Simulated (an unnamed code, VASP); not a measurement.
## H7C3ClO in VASP and in the unnamed code

```
CELL_PARAMETERS angstrom
15.18937 0.00000 0.00000
0.00000 15.68937 0.00000
0.00000 0.00000 16.18937
ATOMIC_POSITIONS crystal
O 0.56760 0.62494 0.55324
C 0.55636 0.55377 0.49950
C 0.47579 0.49978 0.52151
C 0.46966 0.42117 0.46714
Cl 0.37333 0.35865 0.49062
H 0.51652 0.66165 0.54751
H 0.61684 0.51587 0.50611
H 0.55259 0.57449 0.43430
H 0.41551 0.53810 0.51419
H 0.47984 0.48093 0.58676
H 0.46482 0.43774 0.40149
H 0.52631 0.37880 0.47592
```

Alike in both runs: task single point; functional LDA; k mesh 1 × 1 × 1; occupations gaussian, width 0.005 eV; no spin polarisation.

|  | VASP | unnamed code |
| --- | --- | --- |
| version | VASP 6.6.1 | unnamed code |
| potentials or method | VASP PAW LDA potentials, release 64 (O, C, Cl, H) | scalar-relativistic, plane waves, PAW |
| plane-wave cutoff (eV) | 520 | 420 |
| valence electrons in the cell | 32 | 32 |

|  | VASP | unnamed code | unnamed code less VASP |
| --- | --- | --- | --- |
| rms of the force components (eV/Å) | 0.234 | 0.240 | +0.0058 |

LDA's correlation is that of Perdew and Zunger in VASP and of Perdew and Wang (1992) in the unnamed code. Atom by atom the forces differ by 0.060 eV/Å (rms over components).

How long it took:

|  | VASP | unnamed code |
| --- | --- | --- |
| wall time | not given | 2.5 s |
| run on | 1 core | 2 threads |
| processor | Intel Xeon 8481C | AMD EPYC 7R13 (Zen 3) |
| GPUs | none | 1 NVIDIA H100 GPU |
| launch command | `mpirun -np 1 vasp_gam > vasp.out` | not recorded |

Each run was timed once on a shared host, so it is rough. A run may also have computed things that aren't shown. The unnamed code was a development build. These times show the scale of the cost.
